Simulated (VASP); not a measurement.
Here is a VASP 6.6.1 calculation.

Contents of INCAR:

```
PREC = Accurate ; ENCUT = 520
EDIFF = 1E-6 ; ISMEAR = -1
SIGMA = 0.05 ; LREAL = Auto
LASPH = T ; NELM = 200
ALGO = Normal ; ISIF = 2
LWAVE = F ; LCHARG = F
ISPIN = 2 ; MAGMOM = 0 0 0 0 0 0.5 0.5 0 0 0.5 0 0 0 0 0 0 0 0.5 0 0 0 0 0 0 0 0 0 0 0 0 0 0 0 0 0 0 0 0 0 0 0 0 0 0 0 0 0 0 0 0 0 0 0 0 0 0 0 0 0 0 0 0 0 0 0 0 0 0 0 0 0 0 0 0 0 0 0 0 0 0 0 0 0 0 0 0 0 0 0 0 0 0 0 0 0
LORBIT = 11 ; GGA = PS
NBANDS = 247 ; ISYM = -1
GGA_COMPAT = F ; KPAR = 1
```

KPOINTS

```
explicit points
1
Reciprocal
  0.25000000   0.25000000   0.25000000 1
```

The input POSCAR:

```
Si48C47
1.0
    9.2342040000      0.0000000000      0.0000000000
    0.0000000000     10.6627400000      0.0000000000
    0.0000000000      0.0000000000     10.0759470000
Si C
48 47
Direct
    0.0004710000      0.9994780000      0.4997910000
    0.3367760000      0.0034620000      0.4996360000
    0.1698850000      0.2514020000      0.4999480000
    0.9993890000      0.5007190000      0.5000800000
    0.6676180000      0.9993120000      0.4997020000
    0.5133090000      0.2586880000      0.5007410000
    0.3319920000      0.5043370000      0.5026070000
    0.1654900000      0.7516190000      0.4999980000
    0.8366970000      0.2491540000      0.4995510000
    0.6582300000      0.4870920000      0.5021520000
    0.4989090000      0.7492450000      0.4998430000
    0.8305220000      0.7459370000      0.4998390000
    0.0011930000      0.1665520000      0.2499200000
    0.3350690000      0.1678660000      0.2497840000
    0.1667030000      0.4169710000      0.2499490000
    0.9994500000      0.6665590000      0.2497950000
    0.6682290000      0.1661170000      0.2492180000
    0.4996630000      0.4155830000      0.2458670000
    0.3325730000      0.6671640000      0.2496290000
    0.1670600000      0.9172670000      0.2499140000
    0.8333890000      0.4160900000      0.2499880000
    0.6652520000      0.6651750000      0.2500950000
    0.5004290000      0.9167100000      0.2497500000
    0.8332780000      0.9159550000      0.2497590000
    0.1668170000      0.0837280000      0.7496820000
    0.0005030000      0.3334740000      0.7498960000
    0.5003400000      0.0837080000      0.7489940000
    0.3336740000      0.3339710000      0.7501470000
    0.1649300000      0.5841900000      0.7503220000
    0.9989600000      0.8334020000      0.7497200000
    0.8336160000      0.0834000000      0.7498090000
    0.6677220000      0.3329990000      0.7514660000
    0.4990750000      0.5834940000      0.7506650000
    0.3328400000      0.8339960000      0.7496390000
    0.8323520000      0.5830770000      0.7495350000
    0.6658700000      0.8333630000      0.7497730000
    0.9999110000      0.9999710000      0.9997640000
    0.3335070000      0.0003680000      0.9997770000
    0.1671270000      0.2501600000      0.9998200000
    0.9995950000      0.5001190000      0.9999850000
    0.6667660000      0.9999080000      0.9993660000
    0.5006620000      0.2498380000      0.9987250000
    0.3328320000      0.5003310000      0.9992580000
    0.1659210000      0.7504010000      0.9998910000
    0.8342140000      0.2498060000      0.9999520000
    0.6663340000      0.4996860000      0.9993500000
    0.4995320000      0.7501750000      0.9998460000
    0.8326010000      0.7496760000      0.9998930000
    0.0000890000      0.9998700000      0.1873090000
    0.3338620000      0.0006180000      0.1876210000
    0.1676730000      0.2502550000      0.1872550000
    0.9998030000      0.4998330000      0.1874030000
    0.6671440000      0.9995980000      0.1867140000
    0.5014720000      0.2484580000      0.1854640000
    0.3323090000      0.5006960000      0.1866920000
    0.1660630000      0.7505160000      0.1873540000
    0.8345570000      0.2496920000      0.1870050000
    0.6675180000      0.4996320000      0.1866010000
    0.4996050000      0.7499240000      0.1872040000
    0.8323610000      0.7492630000      0.1876230000
    0.9999710000      0.9999790000      0.6871640000
    0.3336730000      0.0009600000      0.6866920000
    0.1674250000      0.2504580000      0.6872330000
    0.9991400000      0.5000730000      0.6871330000
    0.6668910000      0.0001290000      0.6869420000
    0.5011480000      0.2513420000      0.6881200000
    0.3315890000      0.5010100000      0.6898890000
    0.1658020000      0.7507240000      0.6872500000
    0.8340180000      0.2499390000      0.6871630000
    0.6650670000      0.4989230000      0.6890560000
    0.4991180000      0.7499790000      0.6872490000
    0.8319640000      0.7494150000      0.6869700000
    0.0034380000      0.1662890000      0.4380250000
    0.3409140000      0.1744390000      0.4377910000
    0.1673210000      0.4177220000      0.4378690000
    0.9993430000      0.6668550000      0.4378670000
    0.6713540000      0.1653960000      0.4367310000
    0.3313480000      0.6692330000      0.4372780000
    0.1687140000      0.9192700000      0.4379330000
    0.8330800000      0.4150690000      0.4374100000
    0.6610060000      0.6587290000      0.4379990000
    0.5011290000      0.9165970000      0.4378090000
    0.8330990000      0.9141640000      0.4379020000
    0.1667050000      0.0834420000      0.9377930000
    0.0005320000      0.3334880000      0.9378230000
    0.5002160000      0.0830660000      0.9369830000
    0.3337900000      0.3334950000      0.9379650000
    0.1655360000      0.5840170000      0.9381230000
    0.9991100000      0.8333690000      0.9377830000
    0.8334830000      0.0833150000      0.9376960000
    0.6676640000      0.3329600000      0.9385840000
    0.4997050000      0.5835120000      0.9383380000
    0.3328170000      0.8336430000      0.9378100000
    0.8330590000      0.5832630000      0.9375740000
    0.6662560000      0.8332270000      0.9376710000
```

Potentials or basis: VASP PAW PBE potentials, release 64 (Si, C).

Command:

```sh
$ cat potpaw_PBE.64/Si/POTCAR potpaw_PBE.64/C/POTCAR > POTCAR
$ mpirun -np 4 vasp_std > vasp.out
```

Task: Estimate the pressure.

Result: 0.0 GPa.

Task: Estimate the site moments.

Result: Si +0.00, -0.00, +0.01, +0.06, +0.16, +0.04, +0.17 (each value once); C +0.00, -0.00, +0.02, +0.03, +0.01 (each value once) μB.

Task: Predict the largest force.

Result: 0.034 eV/Å.

Task: Estimate the net moment.

Result: 1.95 μB per cell.

Stress tensor (GPa, compression positive):
```
-0.32 -0.73  0.13
-0.73 -0.66  0.15
 0.13  0.15  0.96
```

Caveat: the PAW data sets were made with another functional, which shifts forces and pressure a little.

Time and hardware: the PBEsol single point behind this (95 atoms in its input) took 2.3 min of wall time on 4 MPI ranks of Intel Xeon 6975P-C (Granite Rapids). The host was shared, so the time is rough.
